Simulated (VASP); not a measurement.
Write the native input for VASP 6.6.1 that does the following.

```
Task                   : single point
Functional             : PBE
Potentials or basis    : VASP PAW PBE potentials, release 64 (Na_pv, S, F)
Cutoff                 : 600 eV
k mesh                 : 6 × 6 × 6
Occupations            : gaussian, width 0.01 eV
Spin                   : no spin polarisation
Dipole correction      : no
Further INCAR settings : ALGO = Normal; EDIFF = 1e-06; NBANDS = 25
```

The structure of Na3SF lies in POSCAR:

```
Na3SF
1.0
    4.4528260371      0.0000000000      0.0000000000
    0.0000000000      4.4528260371      0.0000000000
    0.0000000000      0.0000000000      4.4528260371
Na S F
3 1 1
Direct
    0.5000000000      0.0000000000      0.0000000000
    0.0000000000      0.5000000000      0.0000000000
    0.0000000000      0.0000000000      0.5000000000
    0.5000000000      0.5000000000      0.5000000000
    0.0000000000      0.0000000000      0.0000000000
```

These files were run (other wordings do the same):

INCAR

```
  ALGO = Normal
  EDIFF = 1E-6
  ENCUT = 600
  GGA = PE
  GGA_COMPAT = False
  ISIF = 2
  ISMEAR = 0
  LASPH = True
  LCHARG = False
  LREAL = False
  LWAVE = False
  NBANDS = 25
  NELM = 120
  PREC = Accurate
  SIGMA = 0.01
```

KPOINTS

```
k-points
0
Gamma
  6 6 6
```

Potentials or basis: VASP PAW PBE potentials, release 64 (Na_pv, S, F).

Command:

```console
$ cat potpaw_PBE.64/Na_pv/POTCAR potpaw_PBE.64/S/POTCAR potpaw_PBE.64/F/POTCAR > POTCAR
$ mpirun -np 1 vasp_std > vasp.out
```

It gave:

| Item | Value |
| --- | --- |
| Pressure | 0.0 GPa |
| Band gap on the k mesh | 2.35 eV (least direct gap 2.49 eV) |

Run time: 38 s on 1 thread of Intel Xeon 8481C (shared host), peak memory 0.22 GiB.
